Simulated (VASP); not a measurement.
# NbVTe4 (P-3m1) in VASP: single point with PBE

Aim: the single point of NbVTe4 with PBE.

All numbers are computed with VASP 6.6.1; they aren't measurements. Logs are shortened: lines on timing, memory, paths and dates and some standing lists are left out, and cuts for length are marked.

## (1) The cell of the first run

The structure is trigonal, space group P-3m1 (No. 164). The conventional cell has a = 3.662 Å, b = 3.662 Å, c = 14.585 Å, α = 90.00°, β = 90.00°, γ = 120.00°. Nb (site symmetry -3m) has 6 Te at 2.81 Å and 6 Nb at 3.66 Å within 3.7 Å. Within 3.7 Å of V (site symmetry -3m) lie 6 Te at 2.72 Å and 6 V at 3.66 Å. Within 3.7 Å of Te (site symmetry 3m) lie 3 Nb at 2.81 Å and 6 Te at 3.66 Å. Within 3.7 Å of Te (site symmetry 3m) lie 3 V at 2.72 Å and 6 Te at 3.66 Å.

## (2) Single point, PBE, collinear spin, ferromagnetic start

Input file INCAR:

```
SYSTEM = NbVTe4
ALGO     = Normal         ! electronic algorithm
EDIFF    = 1E-6           ! SCF threshold, eV
ENCUT    = 500            ! plane-wave cutoff, eV
GGA      = PE             ! functional
GGA_COMPAT= .False.      
ISIF     = 2              ! what is computed and relaxed
ISMEAR   = 0              ! smearing method
ISPIN    = 2              ! spin polarisation
LASPH    = .True.         ! aspherical terms in the spheres
LCHARG   = .False.        ! write CHGCAR
LMAXMIX  = 4              ! l up to which the mixer works
LORBIT   = 11             ! projections on sites
LREAL    = .False.        ! projectors in reciprocal space
LWAVE    = .False.        ! write WAVECAR
MAGMOM   = 0 0 1.17 1.17 0 0 0 0 0 0 0 0 ! initial moments
NBANDS   = 66             ! bands
NELM     = 200            ! most SCF steps
PREC     = Accurate       ! precision mode
SIGMA    = 0.2            ! smearing width, eV
```

Input file KPOINTS:

```
k-points
0
Gamma
  6 6 1
  0 0 0
```

Input file POSCAR:

```
NbVTe4
1.0
    3.6616255723      0.0000000000      0.0000000000
   -1.8308127861      3.1710607647      0.0000000000
    0.0000000000      0.0000000000     29.1706538733
Nb V Te
2 2 8
Direct
    0.0000000000      0.0000000000      0.5000000000
    0.0000000000      0.0000000000      1.0000000000
    0.0000000000      0.0000000000      0.2500000000
    0.0000000000      0.0000000000      0.7500000000
    0.6666666667      0.3333333333      0.4364583104
    0.6666666667      0.3333333333      0.9364583104
    0.6666666667      0.3333333333      0.1915353815
    0.6666666667      0.3333333333      0.6915353815
    0.3333333333      0.6666666667      0.3084646185
    0.3333333333      0.6666666667      0.8084646185
    0.3333333333      0.6666666667      0.0635416896
    0.3333333333      0.6666666667      0.5635416896
```

Potentials or basis: VASP PAW PBE potentials, release 64 (Nb_sv, V_sv, Te).

Started as:

```sh
cat potpaw_PBE.64/Nb_sv/POTCAR potpaw_PBE.64/V_sv/POTCAR potpaw_PBE.64/Te/POTCAR > POTCAR
mpirun -np 1 vasp_std > vasp.out
```

OUTCAR:

```text
SYSTEM = NbVTe4
   EDIFF = 1E-6
   ENCUT = 500
   GGA = PE
   ISIF = 2
   ISMEAR = 0
   ISPIN = 2
   LASPH = .True.
   LORBIT = 11
   LREAL = .False.
   NELM = 200
   PREC = Accurate

 ion  position               nearest neighbor table
   1  0.000  0.000  0.500-   5 2.81  12 2.81  12 2.81   5 2.81   5 2.81  12 2.81
   2  0.000  0.000  0.000-   6 2.81  11 2.81  11 2.81   6 2.81   6 2.81  11 2.81
   3  0.000  0.000  0.250-   7 2.72   9 2.72   9 2.72   7 2.72   7 2.72   9 2.72
   4  0.000  0.000  0.750-   8 2.72  10 2.72  10 2.72   8 2.72   8 2.72  10 2.72
   5  0.667  0.333  0.436-   1 2.81   1 2.81   1 2.81
   6  0.667  0.333  0.936-   2 2.81   2 2.81   2 2.81
   7  0.667  0.333  0.192-   3 2.72   3 2.72   3 2.72
   8  0.667  0.333  0.692-   4 2.72   4 2.72   4 2.72
   9  0.333  0.667  0.308-   3 2.72   3 2.72   3 2.72
  10  0.333  0.667  0.808-   4 2.72   4 2.72   4 2.72
  11  0.333  0.667  0.064-   2 2.81   2 2.81   2 2.81
  12  0.333  0.667  0.564-   1 2.81   1 2.81   1 2.81
[... 7 lines left out ...]
 A1 = (   3.6616255723,   0.0000000000,   0.0000000000)
 A2 = (  -1.8308127861,   3.1710607647,   0.0000000000)
 A3 = (   0.0000000000,   0.0000000000,  29.1706538733)

Analysis of symmetry for initial positions (statically):
=====================================================================
 Subroutine PRICEL returns following result:

  LATTYP: Found a hexagonal cell.
 ALAT       =     3.6616255723
 C/A-ratio  =     3.9832928432
[... 12 lines left out ...]
 Subroutine GETGRP returns: Found 12 space group operations
 (whereof 12 operations were pure point group operations)
 out of a pool of 24 trial point group operations.

The static configuration has the point symmetry D_3d.

Analysis of symmetry for dynamics (positions and initial velocities):
=====================================================================
 Subroutine PRICEL returns following result:

  LATTYP: Found a hexagonal cell.
 ALAT       =     3.6616255723
 C/A-ratio  =     3.9832928432
[... 12 lines left out ...]
 Subroutine GETGRP returns: Found 12 space group operations
 (whereof 12 operations were pure point group operations)
 out of a pool of 24 trial point group operations.

The dynamic configuration has the point symmetry D_3d.

Analysis of structural, dynamic, and magnetic symmetry:
=====================================================================
 Subroutine PRICEL returns following result:

  LATTYP: Found a hexagonal cell.
 ALAT       =     3.6616255723
 C/A-ratio  =     3.9832928432
[... 12 lines left out ...]
 Subroutine GETGRP returns: Found 12 space group operations
 (whereof 12 operations were pure point group operations)
 out of a pool of 24 trial point group operations.

The overall configuration has the point symmetry D_3d.

 Subroutine INISYM returns: Found 12 space group operations
 (whereof 12 operations are pure point group operations),
 and found     2 'primitive' translations

----------------------------------------------------------------------------------------

                                     Primitive cell

  volume of cell :     169.3537

  direct lattice vectors                    reciprocal lattice vectors
     3.661625572  0.000000000  0.000000000     0.273102746  0.157675944  0.000000000
    -1.830812786  3.171060765  0.000000000     0.000000000  0.315351888  0.000000000
     0.000000000  0.000000000 14.585326937     0.000000000  0.000000000  0.068562056

  length of vectors
     3.661625572  3.661625572 14.585326937     0.315351888  0.315351888  0.068562056

  position of ions in fractional coordinates (direct lattice)
     0.000000000  0.000000000  0.000000000
     0.000000000  0.000000000  0.500000000
     0.666666667  0.333333333  0.872916621
     0.666666667  0.333333333  0.383070763
     0.333333333  0.666666667  0.616929237
     0.333333333  0.666666667  0.127083379

  ion indices of the primitive-cell ions
   primitive index   ion index
                 1           1
                 2           3
                 3           5
                 4           8
                 5           9
                 6          12

----------------------------------------------------------------------------------------

 KPOINTS: k-points

Automatic generation of k-mesh.
 Grid dimensions read from file:
 generate k-points for:    6    6    1

[... 46 lines left out ...]
   LREAL  =      F    real-space projection
   EDIFFG = 0.1E-04   stopping-criterion for IOM
   NSW    =      0    number of steps for IOM
   IBRION =     -1    ionic relax: 0-MD 1-quasi-New 2-CG
   NFREE  =      0    steps in history (QN), initial steepest desc. (CG)
   ISIF   =      2    stress and relaxation
   ISYM   =      2    0-nonsym 1-usesym 2-fastsym
   POTIM  = 0.5000    time-step for ionic-motion
   TEBEG  =    0.0;   TEEND  =   0.0 temperature during run
   PSTRESS=    0.0 pullay stress
   NELECT =     100.0000    total number of electrons
   NUPDOWN=      -1.0000    fix difference up-down
   EMIN   =  10.00;   EMAX   =-10.00  energy-range for DOS
   EFERMI =   0.00;   METHOD = LEGACY
   ISMEAR =     0;   SIGMA  =   0.20  broadening in eV -4-tet -1-fermi 0-gaus
   EFERMI_NEDOS =   21; number of points for ismear=-14 and -15
   IALGO  =     38    algorithm
   IMIX   =      4    mixing-type and parameters
     AMIX     =   0.40;   BMIX     =  1.00
     AMIX_MAG =   1.60;   BMIX_MAG =  1.00
  volume/ion in A,a.u.               =      28.23       190.48
  Fermi-wavevector in a.u.,A,eV,Ry     =   1.090101  2.059992 16.168068  1.188319
  Thomas-Fermi vector in A             =   2.226318
   LORBIT       =     11    0 simple, 1 ext, 2 COOP (PROOUT), +10 PAW based schemes
   GGA     = PE    functional components
   LHFCALC =     F    Hartree Fock is set to
   AEXX    =    0.0000 exact exchange contribution
   IVDW    =     0    specifies the selected vdW correction
   LEPSILON=     F    determine dielectric tensor
   LRPA    =     F    only Hartree local field effects (RPA)
 spin polarized calculation
 Gauss-broadening in eV      SIGMA  =   0.20
  energy-cutoff  :      500.00
  volume of cell :      338.71
 maximum number of plane-waves:      8663
 NGX is ok and might be reduce to    28
   NGX = 13   NGY = 13   NGZ =107

 number of electron     100.0000000 magnetization       2.3400000

 number of electron      99.9999976 magnetization       1.7552577

 Free energy of the ion-electron system (eV)
  ---------------------------------------------------
  ext. energy  EPLUGINS =         0.00000000
  ---------------------------------------------------
  free energy    TOTEN  =       -68.05036146 eV

  energy without entropy =      -67.86759055  energy(sigma->0) =      -67.95897601

 E-fermi :   6.6381     XC(G=0):  -9.6382

 val. band max:        6.6360428964   @ k =   0.3333   0.0000   0.0000
 cond. band min:       6.6436816032   @ k =   0.3333   0.0000   0.0000
 fundamental gap:      0.0076387068
 Fermi energy:         6.6380565744

 spin component 1

 k-point     1 :       0.0000    0.0000    0.0000
  band No.  band energies     occupation
      1     -58.3598      1.00000
      2     -58.3598      1.00000
      3     -48.7936      1.00000
      4     -48.7936      1.00000
      5     -32.2249      1.00000
      6     -32.2249      1.00000
[... 444 lines left out ...]
     61       8.3471      0.00000
     62       8.3471      0.00000
 Fermi energy:         6.6380565744

 spin component 2

 k-point     1 :       0.0000    0.0000    0.0000
  band No.  band energies     occupation
      1     -57.4049      1.00000
      2     -57.4049      1.00000
      3     -48.7842      1.00000
      4     -48.7842      1.00000
      5     -31.2886      1.00000
      6     -31.2886      1.00000
[... 444 lines left out ...]
     61       8.7000      0.00000
     62       8.7000      0.00000
 [bands above 62 left out]

------------------------ aborting loop because EDIFF is reached ----------------------------------------

  FORCE on cell =-STRESS in cart. coord.  units (eV):
  Direction    XX          YY          ZZ          XY          YZ          ZX
  --------------------------------------------------------------------------------------
  -------------------------------------------------------------------------------------
  Total       -0.7051310     -0.7051310     -0.1091722     -0.0000000      0.0000000      0.0000000
  in kB       -3.3354597     -3.3354597     -0.5164138     -0.0000000      0.0000000      0.0000000
  external PRESSURE =      -2.3957778 kB  Pullay stress =       0.0000000 kB

 VOLUME and BASIS-vectors are now :
 -----------------------------------------------------------------------------
  energy-cutoff  :      500.00
  volume of cell :      338.71
      direct lattice vectors                 reciprocal lattice vectors
     3.661625572  0.000000000  0.000000000     0.273102746  0.157675944  0.000000000
    -1.830812786  3.171060765  0.000000000     0.000000000  0.315351888  0.000000000
     0.000000000  0.000000000 29.170653873     0.000000000  0.000000000  0.034281028

 POSITION                                       TOTAL-FORCE (eV/Angst)
 -----------------------------------------------------------------------------------
      0.00000      0.00000     14.58533         0.000000     -0.000000     -0.000000
      0.00000      0.00000      0.00000         0.000000     -0.000000     -0.000000
      0.00000      0.00000      7.29266         0.000000     -0.000000     -0.000000
      0.00000      0.00000     21.87799         0.000000     -0.000000     -0.000000
      1.83081      1.05702     12.73177        -0.000000      0.000000     -0.017058
      1.83081      1.05702     27.31710        -0.000000      0.000000     -0.017058
      1.83081      1.05702      5.58721        -0.000000      0.000000     -0.003136
      1.83081      1.05702     20.17254         0.000000      0.000000     -0.003136
     -0.00000      2.11404      8.99811         0.000000     -0.000000      0.003136
     -0.00000      2.11404     23.58344        -0.000000     -0.000000      0.003136
     -0.00000      2.11404      1.85355         0.000000     -0.000000      0.017058
     -0.00000      2.11404     16.43888         0.000000     -0.000000      0.017058
 -----------------------------------------------------------------------------------
    total drift:                               -0.000000     -0.000000      0.000000

  FREE ENERGIE OF THE ION-ELECTRON SYSTEM (eV)
  ---------------------------------------------------
  free  energy   TOTEN  =       -68.0503614648 eV

  energy  without entropy=      -67.8675905518  energy(sigma->0) =      -67.95897601

 total charge

# of ion       s       p       d       tot
------------------------------------------
    1        2.147   5.999   2.421  10.567
    2        2.147   5.999   2.421  10.567
    3        2.221   6.164   3.016  11.401
    4        2.221   6.164   3.016  11.401
    5        1.387   1.973   0.050   3.410
    6        1.387   1.973   0.050   3.410
    7        1.386   1.971   0.043   3.400
    8        1.386   1.971   0.043   3.400
    9        1.386   1.971   0.043   3.400
   10        1.386   1.971   0.043   3.400
   11        1.387   1.973   0.050   3.410
   12        1.387   1.973   0.050   3.410
--------------------------------------------------
tot         19.829  40.100  11.249  71.178

 magnetization (x)

# of ion       s       p       d       tot
------------------------------------------
    1        0.000   0.000   0.014   0.014
    2        0.000   0.000   0.014   0.014
    3        0.014   0.006   0.938   0.958
    4        0.014   0.006   0.938   0.958
    5        0.000   0.000   0.000   0.000
    6        0.000   0.000   0.000   0.000
    7       -0.002  -0.076   0.004  -0.074
    8       -0.002  -0.076   0.004  -0.074
    9       -0.002  -0.076   0.004  -0.074
   10       -0.002  -0.076   0.004  -0.074
   11        0.000   0.000   0.000   0.000
   12        0.000   0.000   0.000   0.000
--------------------------------------------------
tot          0.019  -0.291   1.920   1.648
```

Wall time 20 min (1 thread of Intel Xeon 8259CL, shared host); peak memory 0.68 GiB.

Results:

```
Free energy                                           : -68.0504 eV
Pressure                                              : -0.2 GPa
Largest force                                         : 0.017 eV/Å
Net moment                                            : 1.76 μB per cell
Site moments                                          : Nb +0.01; V +0.96; Te +0.00, -0.07 (each value once) μB
Valence electrons inside the program's atomic spheres : Nb 10.57; V 11.40; Te 3.41, 3.40 (each value once)
```

Forces on the atoms (eV/Å):
```
Nb   0.000  0.000  0.000
Nb   0.000  0.000  0.000
V    0.000  0.000  0.000
V    0.000  0.000  0.000
Te   0.000  0.000 -0.017
Te   0.000  0.000 -0.017
Te   0.000  0.000 -0.003
Te   0.000  0.000 -0.003
Te   0.000  0.000  0.003
Te   0.000  0.000  0.003
Te   0.000  0.000  0.017
Te   0.000  0.000  0.017
```

Caveat: spin-orbit coupling is left out, which moves the levels of the heavy elements; this functional lacks dispersion, which binds layers or chains, so the pressure and a relaxed spacing across them are unreliable.
